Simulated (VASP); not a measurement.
# Hf7SiO15 (a cell with a defect) in VASP: notebook

Hf7SiO15 (a cell with a defect) is run at these levels: PBE; tasks: single point, relaxation of the atoms.

Everything below comes from runs of VASP 6.6.1. Logs are shortened: lines on timing, memory, paths and dates and some standing lists are left out, and cuts for length are marked.

### Step 1. The cell of the first run

The cell holds a defect, 23 atoms: a = 7.328 Å, b = 7.328 Å, c = 7.328 Å, α = 121.07°, β = 121.07°, γ = 88.16°.

### Step 2. Single point, PBE

File INCAR:

```
  ALGO = Normal
  EDIFF = 1E-6
  ENCUT = 520
  GGA = PE
  GGA_COMPAT = False
  ISIF = 2
  ISMEAR = -1
  LASPH = True
  LCHARG = False
  LREAL = False
  LWAVE = False
  NBANDS = 99
  NELECT = 162.0
  NELM = 120
  PREC = Accurate
  SIGMA = 0.01
```

File KPOINTS:

```
Automatic mesh
0
Gamma
  1 1 1
  0.25 0.25 0.25
```

File POSCAR:

```
Hf7SiO15
1.0
   -3.6047748000      3.6047748000      5.2647067900
    3.6047748000     -3.6047748000      5.2647067900
    3.6047748000      3.6047748000     -5.2647067900
Hf Si O
7 1 15
Direct
    0.0099479101      0.0126290762      0.4975120776
   -0.0554796328      0.4886696161     -0.0536553629
    0.4863244045     -0.0313862996     -0.0079742846
    0.0136496106      0.0028399201     -0.0004758966
    0.0100713788      0.5082463272      0.4993808490
    0.4972403756     -0.0166361084      0.4993418729
    0.4965300612      0.4964274196     -0.0065388273
    0.4704094906      0.5314174626      0.5011591848
    0.1162015062      0.3542531315      0.7685810220
    0.1243543234      0.8374822281      0.2639655881
    0.5607287000      0.8127688552      0.7082608878
    0.4312580373      0.1573198429      0.7763116020
    0.5055390608      0.5433414223      0.2943573618
    0.8668423407      0.1485433779      0.2340234957
    0.9249780703      0.6564289781      0.7616037485
    0.1933349689      0.4040203909      0.2998582602
    0.1281298198      0.9009531319      0.7254761102
    0.6042206459      0.4235032541      0.6761677595
    0.6650037563      0.8786233422      0.2690258210
    0.3523677018      0.0503661732      0.2113853270
    0.3445766611      0.6334922128      0.7886180574
    0.8384568308      0.1341065895      0.7814568610
    0.8371801418      0.5386875702      0.1872773023
```

Potentials or basis: VASP PAW PBE potentials, release 64 (Hf_pv, Si, O).

Run with:

```
$ cat potpaw_PBE.64/Hf_pv/POTCAR potpaw_PBE.64/Si/POTCAR potpaw_PBE.64/O/POTCAR > POTCAR
$ mpirun -np 1 vasp_std > vasp.out
```

OUTCAR:

```text
EDIFF = 1E-6
   ENCUT = 520
   GGA = PE
   ISIF = 2
   ISMEAR = -1
   LASPH = True
   LREAL = False
   NELECT = 162.0
   NELM = 120
   PREC = Accurate

 ion  position               nearest neighbor table
   1  0.010  0.013  0.498-  17 2.02   9 2.05  19 2.06  10 2.10  14 2.38  12 2.51  22 2.72  23 2.83
                             7 3.55   6 3.56   3 3.57   2 3.59   5 3.63   4 3.63   2 3.66   3 3.67
   2  0.945  0.489  0.946-  18 2.09   9 2.13  10 2.14  23 2.15  22 2.18  15 2.21  16 2.67   7 3.47
                             8 3.48   6 3.52   1 3.59   4 3.61   5 3.62   1 3.66   5 3.75   4 3.77
   3  0.486  0.969  0.992-  21 2.03  20 2.12  11 2.15  17 2.18  19 2.20  14 2.32  12 2.48   8 3.30
                             5 3.43   7 3.46   4 3.49   1 3.57   6 3.62   1 3.67   6 3.71   4 3.85
   4  0.014  0.003  1.000-  20 2.05  15 2.07  22 2.13  14 2.28  17 2.33  16 2.41  10 2.57  11 2.73
                             3 3.49   5 3.57   6 3.60   2 3.61   6 3.62   1 3.63   5 3.64   1 3.70
   5  0.010  0.508  0.499-  21 2.03  15 2.07  23 2.10  14 2.15  16 2.31  17 2.35   9 2.54   8 3.38
                             3 3.43   4 3.57   7 3.58   2 3.62   1 3.63   7 3.63   4 3.64   1 3.70
   6  0.497  0.983  0.499-  22 2.06  12 2.07  20 2.13  10 2.24  11 2.31  19 2.39  18 2.74  13 2.78
                             8 3.33   2 3.52   1 3.56   7 3.58   4 3.60   4 3.62   3 3.62   7 3.64
   7  0.497  0.496  0.993-  13 2.01  12 2.04  21 2.06  23 2.07   9 2.29  19 2.29  18 2.63   3 3.46
                             2 3.47   1 3.55   6 3.58   5 3.58   5 3.63   6 3.64   1 3.78   3 3.87
   8  0.470  0.531  0.501-  16 1.67  11 1.68  13 1.71  18 1.71  21 2.49   3 3.30   6 3.33   5 3.38
                             2 3.48
   9  0.116  0.354  0.769-   1 2.05   2 2.13   7 2.29   5 2.54
  10  0.124  0.837  0.264-   1 2.10   2 2.14   6 2.24   4 2.57
  11  0.561  0.813  0.708-   8 1.68   3 2.15   6 2.31   4 2.73
  12  0.431  0.157  0.776-   7 2.04   6 2.07   3 2.48   1 2.51
  13  0.506  0.543  0.294-   8 1.71   7 2.01   6 2.78
  14  0.867  0.149  0.234-   5 2.15   4 2.28   3 2.32   1 2.38
  15  0.925  0.656  0.762-   4 2.07   5 2.07   2 2.21
  16  0.193  0.404  0.300-   8 1.67   5 2.31   4 2.41   2 2.67
  17  0.128  0.901  0.725-   1 2.02   3 2.18   4 2.33   5 2.35
  18  0.604  0.424  0.676-   8 1.71   2 2.09   7 2.63   6 2.74
  19  0.665  0.879  0.269-   1 2.06   3 2.20   7 2.29   6 2.39
  20  0.352  0.050  0.211-   4 2.05   3 2.12   6 2.13
  21  0.345  0.633  0.789-   5 2.03   3 2.03   7 2.06   8 2.49
  22  0.838  0.134  0.781-   6 2.06   4 2.13   2 2.18   1 2.72
  23  0.837  0.539  0.187-   7 2.07   5 2.10   2 2.15   1 2.83

  LATTYP: Found a body centered tetragonal cell.
 ALAT       =     7.2095496000
 C/A-ratio  =     1.4604814675

  Lattice vectors:

 A1 = (  -3.6047748000,   3.6047748000,   5.2647067900)
 A2 = (   3.6047748000,  -3.6047748000,   5.2647067900)
 A3 = (   3.6047748000,   3.6047748000,  -5.2647067900)

Analysis of symmetry for initial positions (statically):
=====================================================================
 Subroutine PRICEL returns:
 Original cell was already a primitive cell.

 Routine SETGRP: Setting up the symmetry group for a
 body centered tetragonal supercell.

 Subroutine GETGRP returns: Found  1 space group operations
 (whereof  1 operations were pure point group operations)
 out of a pool of 16 trial point group operations.

The static configuration has the point symmetry C_1 .

Analysis of symmetry for dynamics (positions and initial velocities):
=====================================================================
 Subroutine PRICEL returns:
 Original cell was already a primitive cell.

 Routine SETGRP: Setting up the symmetry group for a
 body centered tetragonal supercell.

 Subroutine GETGRP returns: Found  1 space group operations
 (whereof  1 operations were pure point group operations)
 out of a pool of 16 trial point group operations.

The dynamic configuration has the point symmetry C_1 .

 Subroutine INISYM returns: Found  1 space group operations
 (whereof  1 operations are pure point group operations),
 and found     1 'primitive' translations

----------------------------------------------------------------------------------------

                                     Primitive cell

  volume of cell :     273.6469

  direct lattice vectors                    reciprocal lattice vectors
    -3.604774800  3.604774800  5.264706790     0.000000000  0.138704920  0.094972051
     3.604774800 -3.604774800  5.264706790     0.138704920  0.000000000  0.094972051
     3.604774800  3.604774800 -5.264706790     0.138704920  0.138704920  0.000000000

  length of vectors
     7.328433687  7.328433687  7.328433687     0.168103377  0.168103377  0.196158379

  position of ions in fractional coordinates (direct lattice)
     0.009947910  0.012629076  0.497512078
     0.944520367  0.488669616  0.946344637
[... 56 lines left out ...]
   NGXF,Y,Z  is equivalent  to a cutoff of  25.41, 25.41, 25.41 a.u.
 SYSTEM =  unknown system
   PREC   = accura    normal or accurate (medium, high low for compatibility)
   ISTART =      0    job   : 0-new  1-cont  2-samecut
   ICHARG =      2    charge: 1-file 2-atom 10-const
   ISPIN  =      1    spin polarized calculation?
   LNONCOLLINEAR =      F non collinear calculations
   LSORBIT =      F    spin-orbit coupling
   LASPH  =      T    aspherical Exc in radial PAW
   ENCUT  =  520.0 eV  38.22 Ry    6.18 a.u.  13.63 13.63 13.63*2*pi/ulx,y,z
   NELM   =    120;   NELMIN=  2; NELMDL= -5     # of ELM steps
   EDIFF  = 0.1E-05   stopping-criterion for ELM
   LREAL  =      F    real-space projection
   EDIFFG = 0.1E-04   stopping-criterion for IOM
   NSW    =      0    number of steps for IOM
   IBRION =     -1    ionic relax: 0-MD 1-quasi-New 2-CG
   NFREE  =      0    steps in history (QN), initial steepest desc. (CG)
   ISIF   =      2    stress and relaxation
   ISYM   =      2    0-nonsym 1-usesym 2-fastsym
   POTIM  = 0.5000    time-step for ionic-motion
   TEBEG  =    0.0;   TEEND  =   0.0 temperature during run
   PSTRESS=    0.0 pullay stress
   NELECT =     162.0000    total number of electrons
   NUPDOWN=      -1.0000    fix difference up-down
   EMIN   =  10.00;   EMAX   =-10.00  energy-range for DOS
   EFERMI =   0.00;   METHOD = LEGACY
   ISMEAR =    -1;   SIGMA  =   0.01  broadening in eV -4-tet -1-fermi 0-gaus
   EFERMI_NEDOS =   21; number of points for ismear=-14 and -15
   IALGO  =     38    algorithm
   IMIX   =      4    mixing-type and parameters
     AMIX     =   0.40;   BMIX     =  1.00
     AMIX_MAG =   1.60;   BMIX_MAG =  1.00
  volume/ion in A,a.u.               =      11.90        80.29
  Fermi-wavevector in a.u.,A,eV,Ry     =   1.374621  2.597657 25.709341  1.889583
  Thomas-Fermi vector in A             =   2.500031
   LORBIT       =      0    0 simple, 1 ext, 2 COOP (PROOUT), +10 PAW based schemes
   GGA     = PE    functional components
   LHFCALC =     F    Hartree Fock is set to
   AEXX    =    0.0000 exact exchange contribution
   IVDW    =     0    specifies the selected vdW correction
   LEPSILON=     F    determine dielectric tensor
   LRPA    =     F    only Hartree local field effects (RPA)
 non-spin polarized calculation
  energy-cutoff  :      520.00
  volume of cell :      273.65
 maximum number of plane-waves:      7352
 NGX is ok and might be reduce to    54
   NGX = 27   NGY = 27   NGZ = 27

 number of electron     162.0000003 magnetization

 Free energy of the ion-electron system (eV)
  ---------------------------------------------------
  ext. energy  EPLUGINS =         0.00000000
  ---------------------------------------------------
  free energy    TOTEN  =      -236.64137519 eV

  energy without entropy =     -236.64137519  energy(sigma->0) =     -236.64137519

 E-fermi :   3.1347     XC(G=0): -11.1199

 val. band max:        2.8915442531   @ k =   0.2500   0.2500   0.2500
 cond. band min:       7.2244579428   @ k =   0.2500   0.2500   0.2500
 fundamental gap:      4.3329136896
 Fermi energy:         3.1347086420

 k-point     1 :       0.2500    0.2500    0.2500
  band No.  band energies     occupation
      1     -26.8575      2.00000
      2     -26.7233      2.00000
      3     -26.6882      2.00000
      4     -26.6569      2.00000
      5     -26.5471      2.00000
      6     -26.5100      2.00000
[... 85 lines left out ...]
     92       8.6554      0.00000
     93       8.8327      0.00000
 [bands above 93 left out]

------------------------ aborting loop because EDIFF is reached ----------------------------------------

  FORCE on cell =-STRESS in cart. coord.  units (eV):
  Direction    XX          YY          ZZ          XY          YZ          ZX
  --------------------------------------------------------------------------------------
  -------------------------------------------------------------------------------------
  Total      -25.3158772    -35.6436528    -31.8772250     -0.0617168      7.7351362      2.5055228
  in kB     -148.2221491   -208.6903322   -186.6382413     -0.3613460     45.2885163     14.6696069
  external PRESSURE =    -181.1835742 kB  Pullay stress =       0.0000000 kB

 VOLUME and BASIS-vectors are now :
 -----------------------------------------------------------------------------
  energy-cutoff  :      520.00
  volume of cell :      273.65
      direct lattice vectors                 reciprocal lattice vectors
    -3.604774800  3.604774800  5.264706790     0.000000000  0.138704920  0.094972051
     3.604774800 -3.604774800  5.264706790     0.138704920  0.000000000  0.094972051
     3.604774800  3.604774800 -5.264706790     0.138704920  0.138704920  0.000000000

 POSITION                                       TOTAL-FORCE (eV/Angst)
 -----------------------------------------------------------------------------------
      1.80308      1.78375     -2.50039         0.017805      0.013903     -0.025212
      1.76812      5.05460      2.56310        -0.002637     -0.098304     -0.050748
      5.31457      1.83748      2.43710        -0.161479     -0.024165     -0.179747
      3.56409      3.64203     -5.17539        -0.071543      0.009944      0.073032
      3.59596      0.00435      0.09970         0.037595      0.082087      0.081881
      3.55238      0.04765      5.16606         0.219541     -0.004300      0.073157
[... 15 lines left out ...]
      0.27795      5.35600      1.00612         0.071034     -0.034135     -0.044276
     -0.40091      1.75109      6.25758        -0.022222     -0.043510      0.030039
 -----------------------------------------------------------------------------------
    total drift:                               -0.000076      0.000251     -0.000526

  FREE ENERGIE OF THE ION-ELECTRON SYSTEM (eV)
  ---------------------------------------------------
  free  energy   TOTEN  =      -236.6413751944 eV

  energy  without entropy=     -236.6413751944  energy(sigma->0) =     -236.64137519
```

It took 2 min on 1 thread of Intel Xeon 8481C, shared host; peak memory 0.43 GiB.

Results:

```yaml
Free_energy: -236.6414 eV
Largest_force: 0.401 eV/Å
```

Forces in eV/Å, atoms in the order of the input:
```
Hf   0.018  0.014 -0.025
Hf  -0.003 -0.098 -0.051
Hf  -0.161 -0.024 -0.180
Hf  -0.072  0.010  0.073
Hf   0.038  0.082  0.082
Hf   0.220 -0.004  0.073
Hf   0.032  0.035 -0.019
Si  -0.157  0.009  0.136
O   -0.003  0.004 -0.064
O   -0.006  0.027  0.007
O    0.143 -0.144  0.020
O   -0.027 -0.085  0.109
O   -0.375  0.143  0.002
O    0.003  0.030 -0.002
O    0.033  0.035  0.066
O    0.061 -0.092 -0.135
O    0.006 -0.016  0.048
O    0.002  0.136  0.016
O    0.034  0.036 -0.022
O   -0.021 -0.038 -0.005
O    0.186  0.016 -0.114
O    0.071 -0.034 -0.044
O   -0.022 -0.044  0.030
```

Levels at points of the mesh, in eV from the Fermi level:
```
           k point  band 78  band 79  band 80  band 81  band 82  band 83  band 84  band 85
(0.25, 0.25, 0.25)    -0.52    -0.45    -0.39    -0.24     4.09     4.33     4.59     4.75
```

Caveat: the k points lie up to 1.06 Å⁻¹ apart, too coarse for converged energies, forces and pressures; the cell carries a net charge on a neutralising background, which shifts energy and pressure; the cell is charged against a uniform background, so pressure and absolute levels hang on convention; spin-orbit coupling is left out, which moves the levels of the heavy elements.

### Step 3. Relaxation of the atoms, PBE

File INCAR:

```
PREC     = Accurate       # precision mode
ENCUT    = 520            # plane-wave cutoff, eV
EDIFF    = 1E-7           # SCF threshold, eV
ISMEAR   = -1             # smearing method
SIGMA    = 0.01           # smearing width, eV
LREAL    = False          # projectors in reciprocal space
LASPH    = True           # aspherical terms in the spheres
NELM     = 120            # most SCF steps
ALGO     = Normal         # electronic algorithm
ISIF     = 2              # what is computed and relaxed
LWAVE    = False          # write WAVECAR
LCHARG   = False          # write CHGCAR
GGA      = PE             # functional
IBRION   = 2              # ionic algorithm
NSW      = 90             # ionic steps
EDIFFG   = -0.02          # ionic threshold
GGA_COMPAT= False        
NELMIN   = 4
```

KPOINTS is that of step 2.

File POSCAR:

```
Hf7SiO15
1.0
   -3.6047748000      3.6047748000      5.2647067900
    3.6047748000     -3.6047748000      5.2647067900
    3.6047748000      3.6047748000     -5.2647067900
Hf Si O
7 1 15
Direct
    0.0133877500      0.0105693900      0.5176268000
    0.0000000000      0.5000000000      0.0000000000
    0.5000000000      0.0000000000      0.0000000000
   -0.0100603000     -0.0200455600     -0.0023079100
    0.0000000000      0.5000000000      0.5000000000
    0.5000000000      0.0000000000      0.5000000000
    0.5000000000      0.5000000000      0.0000000000
    0.5000000000      0.5000000000      0.5000000000
    0.0966273700      0.3466273700      0.7500000000
    0.0840921100      0.8752354700      0.2554181700
    0.5966273700      0.8466273700      0.7500000000
    0.4033726300      0.1533726300      0.7500000000
    0.5986040000      0.3486040000      0.2500000000
    0.8692406400      0.1654447000      0.2395352200
    0.9033726300      0.6533726300      0.7500000000
    0.1533726300      0.4033726300      0.2500000000
    0.1492963700      0.8731708400      0.7095672900
    0.6347053200      0.3959005500      0.6803809100
    0.6533726300      0.9033726300      0.2500000000
    0.3378236400      0.0536938500      0.1928131800
    0.3747962800      0.6294548100      0.8178596200
    0.8687974400      0.1383439100      0.8038151000
    0.8466273700      0.5966273700      0.2500000000
```

Potentials or basis: VASP PAW PBE potentials, release 64 (Hf_pv, Si, O).

Run with:

```
$ cat potpaw_PBE.64/Hf_pv/POTCAR potpaw_PBE.64/Si/POTCAR potpaw_PBE.64/O/POTCAR > POTCAR
$ mpirun -np 1 vasp_std > vasp.out
```

Run time: 43 min. Hardware: 1 thread of Oxide Virtual Turin-like, shared host; peak memory 0.43 GiB.

The run converged. Its results:

| Property | Result |
| --- | --- |
| Free energy | -224.5942 eV |
| Energy gained by relaxing | 216.8 meV/atom |
| Ionic steps | 54 |
| Pressure after relaxing | -10.2 GPa |
| Largest force after relaxing | 0.017 eV/Å |

Forces on the atoms (eV/Å):
```
Hf  -0.013 -0.002 -0.002
Hf   0.004  0.003 -0.009
Hf   0.000 -0.006 -0.005
Hf  -0.006 -0.004  0.007
Hf  -0.007 -0.004  0.006
Hf  -0.004  0.007 -0.011
Hf   0.010  0.002  0.003
Si   0.004  0.001  0.010
O   -0.004  0.005  0.000
O    0.013  0.002  0.000
O    0.000  0.003 -0.006
O    0.000 -0.011 -0.001
O   -0.004 -0.009  0.004
O    0.000  0.001 -0.001
O   -0.006  0.001  0.001
O    0.005  0.004  0.006
O   -0.004 -0.001 -0.008
O   -0.004 -0.015  0.006
O   -0.001  0.012 -0.008
O   -0.001 -0.003  0.006
O    0.008  0.000  0.002
O    0.006  0.006 -0.004
O    0.003  0.006  0.004
```

Stress tensor (GPa, compression positive):
```
 -8.57   0.00   0.03
  0.00 -10.86   1.79
  0.03   1.79 -11.12
```

Step by step:
| step | energy change (eV) | largest force (eV/Å) | pressure (GPa) |
| --- | --- | --- | --- |
| 1 | 0.0000 | 4.6973 | -6.73 |
| 3 | -3.1541 | 2.5989 | -11.14 |
| 5 | -4.2227 | 1.8249 | -10.23 |
| 7 | -4.5964 | 0.8092 | -9.95 |
| 9 | -4.7523 | 0.6082 | -10.23 |
| 11 | -4.8364 | 0.4414 | -10.04 |
| 13 | -4.8898 | 0.4327 | -9.93 |
| 15 | -4.9329 | 0.3097 | -10.08 |
| 17 | -4.9529 | 0.2662 | -10.18 |
| 19 | -4.9638 | 0.1904 | -10.22 |
| 21 | -4.9685 | 0.1228 | -10.23 |
| 23 | -4.9724 | 0.0887 | -10.32 |
| 25 | -4.9755 | 0.0974 | -10.34 |
| 27 | -4.9781 | 0.0721 | -10.31 |
| 29 | -4.9795 | 0.0654 | -10.37 |
| 31 | -4.9807 | 0.0737 | -10.38 |
| 33 | -4.9813 | 0.0491 | -10.37 |
| 35 | -4.9821 | 0.0523 | -10.36 |
| 37 | -4.9828 | 0.0595 | -10.38 |
| 39 | -4.9834 | 0.0483 | -10.37 |
| 41 | -4.9841 | 0.0895 | -10.27 |
| 43 | -4.9847 | 0.0542 | -10.28 |
| 45 | -4.9854 | 0.0515 | -10.27 |
| 47 | -4.9860 | 0.0314 | -10.24 |
| 49 | -4.9862 | 0.0421 | -10.21 |
| 51 | -4.9866 | 0.0402 | -10.20 |
| 53 | -4.9869 | 0.0299 | -10.20 |
| 54 | -4.9871 | 0.0170 | -10.18 |

Final structure:
```
Hf Si O
1.0
    -3.60477    3.60477    5.26471
     3.60477   -3.60477    5.26471
     3.60477    3.60477   -5.26471
Hf Si O
7 1 15
Direct
  0.00102 0.00947 0.49259
  0.96851 0.49564 0.97382
  0.48427 0.99986 0.98440
  0.01446 0.00532 0.00258
  0.01363 0.51284 0.51046
  0.48584 0.96712 0.47315
  0.48592 0.51297 0.01899
  0.49151 0.50358 0.48848
  0.11527 0.34702 0.75467
  0.11573 0.86128 0.26969
  0.56199 0.78850 0.66897
  0.44083 0.15531 0.78629
  0.56327 0.39408 0.27522
  0.86839 0.14374 0.22513
  0.94304 0.66547 0.77941
  0.20690 0.40516 0.30110
  0.12782 0.90406 0.72463
  0.62586 0.43057 0.69659
  0.66779 0.88287 0.28476
  0.34939 0.04746 0.20232
  0.34882 0.64719 0.80172
  0.84689 0.13987 0.79232
  0.84691 0.55436 0.20742
```

Levels at points of the mesh, in eV from the Fermi level:
```csv
k point,band 80,band 81,band 82,band 83,band 84,band 85
"(0.25, 0.25, 0.25)",-3.55,-3.36,-0.35,1.09,1.15,1.28
```

Caveat: the k points lie up to 1.06 Å⁻¹ apart, too coarse for converged energies, forces and pressures; spin-orbit coupling is left out, which moves the levels of the heavy elements.
